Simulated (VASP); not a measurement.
Crystal: Co.

```xyz
1
Lattice="2.2868 0.0000 0.0000 0.0000 2.2868 0.0000 0.0000 0.0000 2.2868" Properties=species:S:1:pos:R:3 pbc="T T T"
Co    0.0000    0.0000    0.0000
```

* Program: VASP 6.6.1
* Task: relaxation of cell and atoms
* Functional: r2SCAN
* Potentials or basis: VASP PAW PBE potentials, release 64 (Co)
* Cutoff: 600 eV
* k mesh: 14 × 14 × 14
* Occupations: fermi-dirac, width 0.1 eV
* Spin: no spin polarisation

At the start: pressure -8.2 GPa; volume 11.96 Å³/atom.

Q: Where does the relaxation end?

A: Over 3 steps the energy falls by 14.2 meV/atom and the volume is 11.44 Å³/atom (-4.4 %); space group Pm-3m (No. 221, to 0.05 Å).

Step by step:
| step | energy change (eV) | largest force (eV/Å) | pressure (GPa) | volume (Å³) |
| --- | --- | --- | --- | --- |
| 1 | 0.0000 | 0.0000 | -8.25 | 11.96 |
| 2 | 0.0013 | 0.0000 | 10.25 | 10.93 |
| 3 | -0.0142 | 0.0000 | -0.11 | 11.44 |

Final structure:
```
Co
1.0
     2.25298    0.00000    0.00000
     0.00000    2.25298    0.00000
     0.00000    0.00000    2.25298
Co
1
Direct
  0.00000 0.00000 0.00000
```

Caveat: the PAW data sets were made with another functional, which shifts forces and pressure a little; the run has no spin polarisation.

Cost: the r2SCAN cell relaxation behind this took 2.3 min of wall time on one MPI rank of AMD EPYC 7R13 (Zen 3). Launch command: `mpirun -np 1 vasp_std > vasp.out`. The host was shared with other jobs, which can slow a run.
